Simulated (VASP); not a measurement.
# Bi (Im-3m) in VASP: single point with LDA

Aim: the single point of Bi with LDA.

Program: VASP 6.6.1. These are calculated values, not measurements. Logs are shortened: lines on timing, memory, paths and dates and some standing lists are left out, and cuts for length are marked.

### Step 1. The cell of the first run

Symmetry: Im-3m, No. 229, cubic system. Conventional cell: a = 3.117 Å, b = 3.117 Å, c = 3.117 Å, α = 90.00°, β = 90.00°, γ = 90.00°. Within 3.6 Å of Bi (site symmetry m-3m) lie 14 Bi at 2.70 to 3.12 Å.

This isn't the form of Bi at room conditions, which is rhombohedral.

### Step 2. Single point, LDA

Contents of INCAR:

```
PREC = Accurate ; ENCUT = 500
EDIFF = 1E-6 ; ISMEAR = -1
SIGMA = 0.08 ; LREAL = F
LASPH = T ; NELM = 120
ALGO = Normal ; ISIF = 2
LWAVE = F ; LCHARG = F
GGA = CA ; NBANDS = 14
GGA_COMPAT = F
```

Contents of KPOINTS:

```
Automatic mesh
0
Gamma
  17 17 17
```

Contents of POSCAR:

```
Bi
1.0
   -1.5584774752      1.5584774752      1.5584774752
    1.5584774752     -1.5584774752      1.5584774752
    1.5584774752      1.5584774752     -1.5584774752
Bi
1
Direct
    0.0000000000      0.0000000000      0.0000000000
```

Potentials or basis: VASP PAW LDA potentials, release 64 (Bi_d).

On the command line:

```bash
$ cat potpaw_LDA.64/Bi_d/POTCAR > POTCAR
$ mpirun -np 1 vasp_std > vasp.out
```

OUTCAR:

```text
PREC = Accurate
   ENCUT = 500
   EDIFF = 1E-6
   ISMEAR = -1
   LREAL = F
   LASPH = T
   NELM = 120
   ISIF = 2
   GGA = CA

 ion  position               nearest neighbor table
   1  0.000  0.000  0.000-

  LATTYP: Found a body centered cubic cell.
 ALAT       =     3.1169549504

  Lattice vectors:

 A1 = (  -1.5584774752,   1.5584774752,   1.5584774752)
 A2 = (   1.5584774752,  -1.5584774752,   1.5584774752)
 A3 = (   1.5584774752,   1.5584774752,  -1.5584774752)

Analysis of symmetry for initial positions (statically):
=====================================================================
 Subroutine PRICEL returns:
 Original cell was already a primitive cell.

 Routine SETGRP: Setting up the symmetry group for a
 body centered cubic supercell.

 Subroutine GETGRP returns: Found 48 space group operations
 (whereof 48 operations were pure point group operations)
 out of a pool of 48 trial point group operations.

The static configuration has the point symmetry O_h .

Analysis of symmetry for dynamics (positions and initial velocities):
=====================================================================
 Subroutine PRICEL returns:
 Original cell was already a primitive cell.

 Routine SETGRP: Setting up the symmetry group for a
 body centered cubic supercell.

 Subroutine GETGRP returns: Found 48 space group operations
 (whereof 48 operations were pure point group operations)
 out of a pool of 48 trial point group operations.

The dynamic configuration has the point symmetry O_h .

 Subroutine INISYM returns: Found 48 space group operations
 (whereof 48 operations are pure point group operations),
 and found     1 'primitive' translations

----------------------------------------------------------------------------------------

                                     Primitive cell

  volume of cell :      15.1412

  direct lattice vectors                    reciprocal lattice vectors
    -1.558477475  1.558477475  1.558477475     0.000000000  0.320825939  0.320825939
     1.558477475 -1.558477475  1.558477475     0.320825939  0.000000000  0.320825939
     1.558477475  1.558477475 -1.558477475     0.320825939  0.320825939  0.000000000

  length of vectors
     2.699362169  2.699362169  2.699362169     0.453716395  0.453716395  0.453716395

  position of ions in fractional coordinates (direct lattice)
     0.000000000  0.000000000  0.000000000

  ion indices of the primitive-cell ions
   primitive index   ion index
                 1           1

[... 78 lines left out ...]
   ISYM   =      2    0-nonsym 1-usesym 2-fastsym
   POTIM  = 0.5000    time-step for ionic-motion
   TEBEG  =    0.0;   TEEND  =   0.0 temperature during run
   PSTRESS=    0.0 pullay stress
   NELECT =      15.0000    total number of electrons
   NUPDOWN=      -1.0000    fix difference up-down
   EMIN   =  10.00;   EMAX   =-10.00  energy-range for DOS
   EFERMI =   0.00;   METHOD = LEGACY
   ISMEAR =    -1;   SIGMA  =   0.08  broadening in eV -4-tet -1-fermi 0-gaus
   EFERMI_NEDOS =   21; number of points for ismear=-14 and -15
   IALGO  =     38    algorithm
   IMIX   =      4    mixing-type and parameters
     AMIX     =   0.40;   BMIX     =  1.00
     AMIX_MAG =   1.60;   BMIX_MAG =  1.00
  volume/ion in A,a.u.               =      15.14       102.18
  Fermi-wavevector in a.u.,A,eV,Ry     =   1.631992  3.084018 36.237733  2.663398
  Thomas-Fermi vector in A             =   2.724037
   LORBIT       =      0    0 simple, 1 ext, 2 COOP (PROOUT), +10 PAW based schemes
   GGA     = CA    functional components
   LHFCALC =     F    Hartree Fock is set to
   AEXX    =    0.0000 exact exchange contribution
   IVDW    =     0    specifies the selected vdW correction
   LEPSILON=     F    determine dielectric tensor
   LRPA    =     F    only Hartree local field effects (RPA)
 non-spin polarized calculation
  energy-cutoff  :      500.00
  volume of cell :       15.14
 maximum number of plane-waves:       398
   NGX =  9   NGY =  9   NGZ =  9

 number of electron      14.9999993 magnetization

 Free energy of the ion-electron system (eV)
  ---------------------------------------------------
  ext. energy  EPLUGINS =         0.00000000
  ---------------------------------------------------
  free energy    TOTEN  =         0.29839839 eV

  energy without entropy =        0.30721720  energy(sigma->0) =        0.30280780

 E-fermi :  20.9083     XC(G=0): -14.4321

 val. band max:       20.8693324332   @ k =  -0.4706   0.4706   0.3529
 cond. band min:      20.9325133064   @ k =  -0.2941   0.4118   0.0588
 fundamental gap:      0.0631808732
 Fermi energy:        20.9082636161

 k-point     1 :       0.0000    0.0000    0.0000
  band No.  band energies     occupation
      1      -4.4058      2.00000
      2      -4.4058      2.00000
      3      -4.4058      2.00000
      4      -3.3710      2.00000
      5      -3.3710      2.00000
      6      -0.9156      2.00000
      7      29.6932      0.00000
      8      29.6932      0.00000
      9      29.6932      0.00000
     10      33.3668      0.00000
     11      33.3668      0.00000
     12      33.3668      0.00000
     13      37.4750      0.00000
     14      37.4750      0.00000
[... 377 lines left out ...]
      1      -4.6163      2.00000
      2      -4.3558      2.00000
      3      -3.5691      2.00000
      4      -3.5525      2.00000
      5      -3.3316      2.00000
      6       2.8811      2.00000
      7      19.8322      2.00000
      8      22.0758      0.00000
      9      26.2250      0.00000
     10      30.9634      0.00000
     11      33.4232      0.00000
     12      35.5188      0.00000
     13      38.6034      0.00000
     14      40.1732      0.00000

 [... further k-points ...]

------------------------ aborting loop because EDIFF is reached ----------------------------------------

  FORCE on cell =-STRESS in cart. coord.  units (eV):
  Direction    XX          YY          ZZ          XY          YZ          ZX
  --------------------------------------------------------------------------------------
  -------------------------------------------------------------------------------------
  Total       19.0334521     19.0334521     19.0334521      0.0000000      0.0000000     -0.0000000
  in kB     2014.0329233   2014.0329233   2014.0329233      0.0000000      0.0000000     -0.0000000
  external PRESSURE =    2014.0329233 kB  Pullay stress =       0.0000000 kB

 VOLUME and BASIS-vectors are now :
 -----------------------------------------------------------------------------
  energy-cutoff  :      500.00
  volume of cell :       15.14
      direct lattice vectors                 reciprocal lattice vectors
    -1.558477475  1.558477475  1.558477475     0.000000000  0.320825939  0.320825939
     1.558477475 -1.558477475  1.558477475     0.320825939  0.000000000  0.320825939
     1.558477475  1.558477475 -1.558477475     0.320825939  0.320825939  0.000000000

 POSITION                                       TOTAL-FORCE (eV/Angst)
 -----------------------------------------------------------------------------------
      0.00000      0.00000      0.00000        -0.000000     -0.000000     -0.000000
 -----------------------------------------------------------------------------------
    total drift:                                0.000000     -0.000000      0.000000

  FREE ENERGIE OF THE ION-ELECTRON SYSTEM (eV)
  ---------------------------------------------------
  free  energy   TOTEN  =         0.2983983931 eV

  energy  without entropy=        0.3072171990  energy(sigma->0) =        0.30280780
```

stdout:

```text
POSCAR found type information on POSCAR Bi
 POSCAR found :  1 types and       1 ions
 scaLAPACK will be used
 LDA part: xc-table for (Slater(with rela. corr.)+CA(PZ))
 , standard interpolation
 POSCAR, INCAR and KPOINTS ok, starting setup
 FFT: planning ... GRIDC
 FFT: planning ... GRID_SOFT
 FFT: planning ... GRID
 WAVECAR not read
 entering main loop
```

Wall time 14 s (1 thread of Intel Xeon 8481C, shared host); peak memory 0.14 GiB.

What came out:

| Item | Value |
| --- | --- |
| Free energy | 0.2984 eV |
| Pressure | 201.4 GPa |
| Band gap on the k mesh | zero (an odd number of electrons rules out a gap without spin polarisation) |

Levels at points of the mesh, in eV from the Fermi level:
```csv
k point,band 6,band 7,band 8,band 9,band 10,band 11
"(0.00, 0.00, 0.00)",-21.82,8.78,8.78,8.78,12.46,12.46
```

Caveat: the cell stands under pressure; spin-orbit coupling is left out, which moves the levels of the heavy elements.

The gap in the log of VASP goes by the Fermi energy; the results here count the filled bands.